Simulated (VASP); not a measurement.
Input of a VASP 6.6.1 run:

POSCAR

```
BaTeH6
1.0
    0.0000000000      4.5343641044      4.5343641044
    4.5343641044      0.0000000000      4.5343641044
    4.5343641044      4.5343641044      0.0000000000
Ba Te H
1 1 6
Direct
    0.5000000000      0.5000000000      0.5000000000
    0.0000000000      0.0000000000      0.0000000000
    0.7875541483      0.2124458517      0.2124458517
    0.2124458517      0.7875541483      0.7875541483
    0.2124458517      0.7875541483      0.2124458517
    0.7875541483      0.2124458517      0.7875541483
    0.2124458517      0.2124458517      0.7875541483
    0.7875541483      0.7875541483      0.2124458517
```

Contents of INCAR.step1:

```
SYSTEM = BaTeH6
  PREC = Accurate
  ENCUT = 520
  ISMEAR = -1
  SIGMA = 0.03
  LREAL = .False.
  LASPH = .True.
  NELM = 60
  NBANDS = 21
  GGA = PE
  ALGO = Normal
  EDIFF = 1E-4
  LWAVE = .True.
  LCHARG = .False.
```

Contents of INCAR.step2:

```
SYSTEM = BaTeH6
  PREC = Accurate
  ENCUT = 520
  EDIFF = 1E-6
  ISMEAR = -1
  SIGMA = 0.03
  LREAL = .False.
  LASPH = .True.
  NELM = 60
  ALGO = Normal
  ISIF = 2
  LWAVE = .False.
  LCHARG = .False.
  METAGGA = R2SCAN
  LMIXTAU = .True.
  LUSE_VDW = .True.
  IVDW_NL = 2
  BPARAM = 11.95
  CPARAM = 0.0093
  NBANDS = 21
  ISTART = 1
```

File KPOINTS:

```
Automatic mesh
0
Gamma
  6 6 6
  0 0 0
```

Potentials or basis: VASP PAW PBE potentials, release 64 (Ba_sv, Te, H).

Command:

```console
$ cat potpaw_PBE.64/Ba_sv/POTCAR potpaw_PBE.64/Te/POTCAR potpaw_PBE.64/H/POTCAR > POTCAR
$ cp INCAR.step1 INCAR
$ mpirun -np 1 vasp_std > vasp.out
$ cp INCAR.step2 INCAR
$ mpirun -np 1 vasp_std > vasp.out
```

(1) Predict the band gap on the k mesh.

(2) Estimate the pressure.

(3) What does it give for the largest force?

## Answers

(1) 1.56 eV (least direct gap 1.96 eV).

(2) 0.1 GPa.

(3) 0.017 eV/Å.

Caveat: the PAW data sets were made with another functional, which shifts forces and pressure a little; spin-orbit coupling is left out, which moves the levels of the heavy elements.

The VASP run behind this (8 atoms in its input) took 4.3 min of wall time on one MPI rank of Intel Xeon 6975P-C (Granite Rapids). The host was shared with other jobs.
